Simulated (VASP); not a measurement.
Set up this calculation in VASP 6.6.1, as the native input.

```yaml
Task: single point
Functional: LDA
Potentials_or_basis: VASP PAW LDA potentials, release 64 (Li_sv)
Cutoff: 520 eV
k_mesh: 16 × 16 × 16
Occupations: gaussian, width 0.1 eV
Spin: no spin polarisation
Dipole_correction: no
Further_INCAR_settings: ALGO = Fast; EDIFF = 1e-07; NBANDS = 8
```

The structure of Li lies in POSCAR:

```
Li
1.0
    0.0000000000      2.1134881996      2.1134881996
    2.1134881996      0.0000000000      2.1134881996
    2.1134881996      2.1134881996      0.0000000000
Li
1
Direct
    0.0000000000      0.0000000000      0.0000000000
```

This isn't the form of Li at room conditions, which is bcc.

The input as run:

INCAR

```
ALGO     = Fast           # electronic algorithm
EDIFF    = 1E-7           # SCF threshold, eV
ENCUT    = 520            # plane-wave cutoff, eV
ISIF     = 2              # what is computed and relaxed
ISMEAR   = 0              # smearing method
LASPH    = T              # aspherical terms in the spheres
LCHARG   = T              # write CHGCAR
LELF     = T              # ELF
LREAL    = F              # projectors in reciprocal space
LVHAR    = T            
LWAVE    = F              # write WAVECAR
NBANDS   = 8              # bands
NELM     = 60             # most SCF steps
PREC     = Accurate       # precision mode
SIGMA    = 0.1            # smearing width, eV
```

KPOINTS

```
k-points
0
Gamma
  16 16 16
```

Potentials or basis: VASP PAW LDA potentials, release 64 (Li_sv).

The run is started by

```bash
$ cat potpaw_LDA.64/Li_sv/POTCAR > POTCAR
$ mpirun -np 1 vasp_std > vasp.out
```

It gave:

```yaml
Band_gap_on_the_k_mesh: zero (an odd number of electrons rules out a gap without spin polarisation)
```

It took 18 s on 1 thread of Intel(R) Xeon(R) Platinum 8259CL CPU @ 2.50GHz (Skylake/Cascade Lake) (shared host), peak memory 0.13 GiB.
